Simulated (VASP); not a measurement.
A run of VASP 6.6.1 is set up as follows.

The input INCAR:

```
ALGO = Normal ; EDIFF = 1E-6
ENCUT = 500 ; GGA = CA
GGA_COMPAT = F ; ISIF = 2
ISMEAR = 1 ; LASPH = T
LCHARG = T ; LELF = T
LREAL = F ; LVHAR = T
LWAVE = F ; NBANDS = 12
NELM = 120 ; PREC = Accurate
SIGMA = 1.0
```

File KPOINTS:

```
k-points
0
Gamma
  16 16 16
```

The input POSCAR:

```
Cr
1.0
   -1.3942485114      1.3942485114      1.3942485114
    1.3942485114     -1.3942485114      1.3942485114
    1.3942485114      1.3942485114     -1.3942485114
Cr
1
Direct
    0.0000000000      0.0000000000      0.0000000000
```

Potentials or basis: VASP PAW LDA potentials, release 64 (Cr_pv).

Launch:

```bash
$ cat potpaw_LDA.64/Cr_pv/POTCAR > POTCAR
$ mpirun -np 1 vasp_std > vasp.out
```

**Question.** Estimate the pressure.

**Answer.** -2.2 GPa.

**Question.** Estimate the band gap on the k mesh.

**Answer.** Zero (bands 6 and 7 overlap by 3.70 eV).

Caveat: so wide a smearing shifts energies and pressures; an empty level that is flat over the whole mesh can mark a ghost state of the potentials, or a narrow d or f band; the run has no spin polarisation. Spin polarisation is off, so any magnetic state and its effect on volume and gap are missing.

The LDA single point behind this took 32 s on one MPI rank of AMD EPYC 7R13. The machine was shared with other jobs, which can slow a run.
